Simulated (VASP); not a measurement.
# RaSi2: single point with PBEsol

The system is RaSi2.

```xyz
3
Lattice="4.6876 0.0000 0.0000 -2.3438 4.0596 0.0000 0.0000 0.0000 5.6030" Properties=species:S:1:pos:R:3 pbc="T T T"
Ra    0.0000    0.0000    0.0000
Si    0.0000    2.7064    2.8015
Si    2.3438    1.3532    2.8015
```

```
Program                : VASP 6.6.1
Task                   : single point
Functional             : PBEsol
Potentials or basis    : VASP PAW PBE potentials, release 64 (Ra_sv, Si)
Cutoff                 : 500 eV
k mesh                 : 4 × 4 × 4
Occupations            : gaussian, width 0.05 eV
Spin                   : no spin polarisation
Dipole correction      : no
Further INCAR settings : ALGO = Normal; EDIFF = 1e-06; NBANDS = 16
```

| Quantity | Value |
| --- | --- |
| Pressure | -7.8 GPa |
| Band gap on the k mesh | zero (bands 9 and 10 overlap by 0.42 eV) |

Stress tensor (GPa, compression positive):
```
-7.71  0.00  0.00
 0.00 -7.71  0.00
 0.00  0.00 -7.94
```

Levels at points of the mesh, in eV from the Fermi level:
```csv
k point,band 5,band 6,band 7,band 8,band 9,band 10,band 11,band 12,band 13,band 14
"(0.00, 0.00, 0.00)",-9.04,-2.38,-1.48,-1.42,-1.42,-0.36,2.00,2.00,3.29,3.55
"(0.50, 0.00, 0.00)",-7.45,-6.38,-2.08,-1.45,-0.72,0.59,1.40,3.08,3.36,4.99
"(0.00, 0.00, 0.50)",-8.49,-3.30,-2.29,-1.28,-1.28,1.25,1.25,2.20,2.40,2.52
"(0.50, 0.00, 0.50)",-7.69,-6.09,-2.32,-1.16,-0.85,0.11,3.28,3.75,4.91,4.95
```

Wall time 14 s on 1 thread of Intel(R) Xeon(R) Platinum 8559C (Emerald Rapids) (shared host), peak memory 0.23 GiB.

Caveat: the k points lie up to 0.39 Å⁻¹ apart; the PAW data sets were made with another functional, which shifts forces and pressure a little; spin-orbit coupling is left out, which moves the levels of the heavy elements.
